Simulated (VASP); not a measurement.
Wanted: the native input for a VASP 6.6.1 run.

* Task: single point
* Functional: r2SCAN
* Potentials or basis: VASP PAW PBE potentials, release 64 (Hf_pv, O)
* Cutoff: 520 eV
* k mesh: 8 × 8 × 1
* Occupations: gaussian, width 0.05 eV
* Spin: no spin polarisation
* Dipole correction: yes
* Further INCAR settings: ALGO = Normal; EDIFF = 1e-07; NBANDS = 61

Hf5O8, a slab with vacuum:

```
Hf O
1.0
     3.57677    0.00000    0.00000
     0.00000    3.57677    0.00000
     0.00000    0.00000   25.11664
Hf O
5 8
Direct
  0.50000 0.50000 0.30275
  0.00000 0.00000 0.39945
  0.50000 0.50000 0.50000
  0.00000 0.00000 0.60055
  0.50000 0.50000 0.69725
  0.00000 0.50000 0.34911
  0.50000 0.00000 0.34911
  0.50000 0.00000 0.44963
  0.00000 0.50000 0.44963
  0.00000 0.50000 0.55037
  0.50000 0.00000 0.55037
  0.50000 0.00000 0.65089
  0.00000 0.50000 0.65089
```

One way to write it, as run:

POSCAR

```
Hf5O8
1.0
    3.5767737798      0.0000000000      0.0000000000
    0.0000000000      3.5767737798      0.0000000000
    0.0000000000      0.0000000000     25.1166439777
Hf O
5 8
Direct
    0.5000000000      0.5000000000      0.3027521095
    0.0000000000      0.0000000000      0.3994465558
    0.5000000000      0.5000000000      0.5000000003
    0.0000000000      0.0000000000      0.6005534445
    0.5000000000      0.5000000000      0.6972478920
    0.0000000000      0.5000000000      0.3491082633
    0.5000000000      0.0000000000      0.3491082633
    0.5000000000      0.0000000000      0.4496288399
    0.0000000000      0.5000000000      0.4496288399
    0.0000000000      0.5000000000      0.5503711624
    0.5000000000      0.0000000000      0.5503711624
    0.5000000000      0.0000000000      0.6508917333
    0.0000000000      0.5000000000      0.6508917333
```

INCAR.step1

```
SYSTEM = Hf5O8
ALGO = Normal ; DIPOL = 0.5 0.5 0.500
EDIFF = 1E-4 ; ENCUT = 520
GGA = PE ; IDIPOL = 3
ISMEAR = 0 ; LASPH = .TRUE.
LCHARG = .FALSE. ; LDIPOL = .TRUE.
LREAL = .FALSE. ; LWAVE = .TRUE.
NBANDS = 61 ; NELM = 60
PREC = Accurate ; SIGMA = 0.05
```

INCAR.step2

```
SYSTEM = Hf5O8
ALGO = Normal ; DIPOL = 0.5 0.5 0.500
EDIFF = 1E-7 ; ENCUT = 520
IDIPOL = 3 ; ISIF = 2
ISMEAR = 0 ; ISTART = 1
LASPH = .TRUE. ; LCHARG = .FALSE.
LDIPOL = .TRUE. ; LMIXTAU = .TRUE.
LREAL = .FALSE. ; LWAVE = .FALSE.
METAGGA = R2SCAN ; NBANDS = 61
NELM = 60 ; PREC = Accurate
SIGMA = 0.05
```

KPOINTS

```
k-points
0
G
  8 8 1
  0 0 0
```

Potentials or basis: VASP PAW PBE potentials, release 64 (Hf_pv, O).

Command:

```sh
$ cat potpaw_PBE.64/Hf_pv/POTCAR potpaw_PBE.64/O/POTCAR > POTCAR
$ cp INCAR.step1 INCAR
$ mpirun -np 1 vasp_std > vasp.out
$ cp INCAR.step2 INCAR
$ mpirun -np 1 vasp_std > vasp.out
```

It gave:

```json
{"Largest force": "0.342 eV/Å", "Band gap on the k mesh": "0.16 eV (least direct gap 0.29 eV)"}
```

Caveat: the PAW data sets were made with another functional, which shifts forces and pressure a little; spin-orbit coupling is left out, which moves the levels of the heavy elements.

It took 37 min on 1 thread of Intel(R) Xeon(R) Platinum 8488C (Sapphire Rapids), on a shared host, peak memory 0.52 GiB.
